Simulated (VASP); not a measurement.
Write the native input for VASP 6.6.1 that does the following.

```yaml
Task: single point
Functional: revPBE
Potentials_or_basis: VASP PAW PBE potentials, release 64 (Os)
Cutoff: 520 eV
k_mesh: 21 × 21 × 12
Occupations: fermi-dirac, width 0.1 eV
Spin: no spin polarisation
Dipole_correction: no
Further_INCAR_settings: ALGO = Normal; EDIFF = 1e-06; NBANDS = 15
```

The structure of Os lies in POSCAR:

```
Os
1.0
    2.7990484858      0.0000000000      0.0000000000
   -1.3995242429      2.4240470952      0.0000000000
    0.0000000000      0.0000000000      4.4101263861
Os
2
Direct
    0.3333333333      0.6666666667      0.2500000000
    0.6666666667      0.3333333333      0.7500000000
```

One way to write it, as run:

INCAR

```
PREC = Accurate
ENCUT = 520
EDIFF = 1E-6
ISMEAR = -1
SIGMA = 0.1
LREAL = F
LASPH = T
NELM = 80
ALGO = Normal
ISIF = 2
LWAVE = F
LCHARG = F
GGA = RE
NBANDS = 15
```

KPOINTS

```
regular mesh
0
Gamma
  21 21 12
```

Potentials or basis: VASP PAW PBE potentials, release 64 (Os).

Launch:

```console
$ cat potpaw_PBE.64/Os/POTCAR > POTCAR
$ mpirun -np 1 vasp_std > vasp.out
```

Results of the run:

The pressure is -14.3 GPa. The band gap on the k mesh is zero (bands 8 and 9 overlap by 3.48 eV).

Caveat: the cell stands under tension; the PAW data sets were made with another functional, which shifts forces and pressure a little; spin-orbit coupling is left out, which moves the levels of the heavy elements.

It took 47 s on 1 thread of Intel(R) Xeon(R) 6975P-C (Granite Rapids), on a shared host, peak memory 0.25 GiB.
